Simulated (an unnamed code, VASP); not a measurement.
**One calculation of TiAl3, two programs**

The input POSCAR:

```
TiAl3
1.0
    3.9556712500      0.0000000000      0.0000000000
    0.0000000000      3.9556712500      0.0000000000
    0.0000000000      0.0000000000      3.9556712500
Ti Al
1 3
Direct
   -0.0291910137     -0.0291910137     -0.0291910137
    0.5000000000      0.5000000000      0.0000000000
    0.5000000000      0.0000000000      0.5000000000
    0.0000000000      0.5000000000      0.5000000000
```

INCAR.step1

```
SYSTEM = TiAl3
PREC = Accurate ; ENCUT = 520
ISMEAR = 0 ; SIGMA = 0.15
LREAL = .FALSE. ; LASPH = .TRUE.
NELM = 80 ; NBANDS = 18
GGA = PE ; ALGO = Normal
EDIFF = 1E-4 ; LWAVE = .TRUE.
LCHARG = .FALSE.
```

Contents of INCAR.step2:

```
SYSTEM = TiAl3
PREC = Accurate ; ENCUT = 520
EDIFF = 1E-7 ; ISMEAR = 0
SIGMA = 0.15 ; LREAL = .FALSE.
LASPH = .TRUE. ; NELM = 80
ALGO = Normal ; ISIF = 2
LWAVE = .FALSE. ; LCHARG = .FALSE.
METAGGA = R2SCAN ; LMIXTAU = .TRUE.
NBANDS = 18 ; ISTART = 1
```

KPOINTS

```
regular mesh
0
G
  12 12 12
  0 0 0
```

Input for the unnamed code:

```yaml
crystal:
  lattice:
    - [3.95567125, 0.0, 0.0]
    - [0.0, 3.95567125, 0.0]
    - [0.0, 0.0, 3.95567125]
  atoms:
    - { symbol: Ti, position: [-0.0291910137, -0.0291910137, -0.0291910137] }
    - { symbol: Al, position: [0.5, 0.5, 0.0] }
    - { symbol: Al, position: [0.5, 0.0, 0.5] }
    - { symbol: Al, position: [0.0, 0.5, 0.5] }
basis:
  ecutwfc: 500
kpoints:
  mp_grid: { grid: [12, 12, 12] }
hamiltonian:
  xc: r2scan
scf:
  occupations: { method: gaussian, width: 0.15 }
output:
  forces: true
  stress: true
  eigenvalues: true
```

Alike in both runs: task single point; functional r2SCAN; k mesh 12 × 12 × 12; occupations gaussian, width 0.15 eV; no spin polarisation.

```csv
,VASP,unnamed code
version,VASP 6.6.1,unnamed code
potentials or method,"VASP PAW PBE potentials, release 64 (Ti_sv, Al)","scalar-relativistic, plane waves, PAW"
plane-wave cutoff (eV),520,500
valence electrons in the cell,21,21
```

|  | VASP | unnamed code | unnamed code less VASP |
| --- | --- | --- | --- |
| gap on the k mesh at the Fermi level (eV) | none | none | - |
| pressure (GPa) | 1.3 | 1.4 | +0.11 |
| traceless stress, the component that is largest in VASP (GPa) | 0.62 | 0.63 | +0.002 |
| rms of the force components (eV/Å) | 0.710 | 0.706 | -0.0032 |

VASP's potentials were made for PBE, not for r2SCAN. Atom by atom the forces differ by 0.004 eV/Å (rms over components). A gap of «none» marks a metal or a gap that the smearing closes.

Run times:

|  | unnamed code | VASP |
| --- | --- | --- |
| wall time | 61 s | not given |
| run on | 1 thread | 1 core |
| processor | Intel Xeon at 2.5 GHz (Skylake/Cascade Lake) | Intel Xeon 8259CL |
| launch command | `dft run input.yaml --threads 1 --pin off --max-ram 2560MiB --backend cpu --events-out ev --progress --plain --runs-dir out` | `mpirun -np 1 vasp_std > vasp.out` |

Each time is that of a single run on a shared host, so it is rough. A time includes anything else that the run computed. The unnamed code was a development build.
